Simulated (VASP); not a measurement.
Set up this calculation in VASP 6.6.1, as the native input.

- Task: single point
- Functional: PBE
- Potentials or basis: VASP PAW PBE potentials, release 64 (Ga_d, N)
- Cutoff: 600 eV
- k mesh: 12 × 12 × 6
- Occupations: gaussian, width 0.02 eV
- Spin: no spin polarisation
- Dipole correction: no
- Further INCAR settings: ALGO = Normal; EDIFF = 1e-06; NBANDS = 26

The structure of GaN lies in POSCAR:

```
GaN
1.0
    3.2184485727      0.0000000000      0.0000000000
   -1.6092242863      2.7872582247      0.0000000000
    0.0000000000      0.0000000000      5.2429270184
Ga N
2 2
Direct
    0.3333333333      0.6666666667     -0.0008713432
    0.6666666667      0.3333333333      0.4991286568
    0.3333333333      0.6666666667      0.3758713432
    0.6666666667      0.3333333333      0.8758713432
```

One way to write it, as run:

INCAR

```
SYSTEM = GaN
PREC = Accurate ; ENCUT = 600
EDIFF = 1E-6 ; ISMEAR = 0
SIGMA = 0.02 ; LREAL = .False.
LASPH = .True. ; NELM = 120
ALGO = Normal ; ISIF = 2
LWAVE = .False. ; LCHARG = .True.
GGA = PE ; LELF = .True.
LVHAR = .True. ; NBANDS = 26
GGA_COMPAT = .False.
```

KPOINTS

```
regular mesh
0
Gamma
  12 12 6
  0 0 0
```

Potentials or basis: VASP PAW PBE potentials, release 64 (Ga_d, N).

The run is started by

```sh
$ cat potpaw_PBE.64/Ga_d/POTCAR potpaw_PBE.64/N/POTCAR > POTCAR
$ mpirun -np 1 vasp_std > vasp.out
```

Results of the run:

```
Pressure               : 0.0 GPa
Band gap on the k mesh : 1.72 eV
```

Wall time 96 s on 1 thread of Intel(R) Xeon(R) Processor (Emerald Rapids) (shared host), peak memory 0.24 GiB.
